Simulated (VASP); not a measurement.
**Mn2Cd: single point with PBE**

The system is Mn2Cd.

```xyz
6
Lattice="0.0000 3.5158 3.5158 3.5158 0.0000 3.5158 3.5158 3.5158 0.0000" Properties=species:S:1:pos:R:3 pbc="T T T"
Mn    4.3948    4.3948    4.3948
Mn    4.3948    2.6369    2.6369
Mn    2.6369    2.6369    4.3948
Mn    2.6369    4.3948    2.6369
Cd    0.0000    0.0000    0.0000
Cd    1.7579    1.7579    1.7579
```

- Program: VASP 6.6.1
- Task: single point
- Functional: PBE
- Potentials or basis: VASP PAW PBE potentials, release 64 (Mn_pv, Cd)
- Cutoff: 500 eV
- k mesh: 10 × 10 × 10
- Occupations: tetrahedron
- Spin: collinear spin, ferromagnetic start
- Starting moments: [3.44, 3.44, 3.44, 3.44, 0.0, 0.0] μB

```yaml
Pressure: 0.3 GPa
Net_moment: 7.37 μB per cell
Site_moments: Mn +1.82; Cd -0.04 μB
Valence_electrons_inside_the_program's_atomic_spheres: Mn 11.78; Cd 10.39
```

Levels at points of the mesh, in eV from the Fermi level:
Spin up:
| k point | band 38 | band 39 | band 40 | band 41 | band 42 | band 43 | band 44 | band 45 | band 46 | band 47 |
| --- | --- | --- | --- | --- | --- | --- | --- | --- | --- | --- |
| (0.00, 0.00, 0.00) | -0.19 | -0.16 | -0.16 | 0.76 | 1.26 | 1.26 | 1.26 | 1.42 | 1.42 | 1.42 |
| (0.50, 0.00, 0.00) | -0.99 | -0.51 | -0.24 | -0.24 | -0.06 | -0.06 | 1.42 | 1.53 | 1.53 | 1.69 |
| (0.50, 0.50, 0.00) | -1.10 | -1.03 | -1.03 | -0.20 | -0.20 | -0.10 | -0.10 | 1.10 | 1.10 | 1.91 |
Spin down:
```csv
k point,band 31,band 32,band 33,band 34,band 35,band 36,band 37,band 38
"(0.00, 0.00, 0.00)",-1.08,-1.08,0.82,1.52,1.52,1.52,1.72,1.72
"(0.50, 0.00, 0.00)",-0.77,-0.75,-0.75,-0.28,-0.11,-0.11,0.67,0.67
"(0.50, 0.50, 0.00)",-1.01,-1.01,-0.27,-0.27,0.09,0.09,0.29,0.29
```

Run time: 11 min on 1 thread of Intel Xeon 8259CL, with other jobs on the host, peak memory 0.42 GiB.

Caveat: tetrahedron occupations give inexact forces and stress in metals.
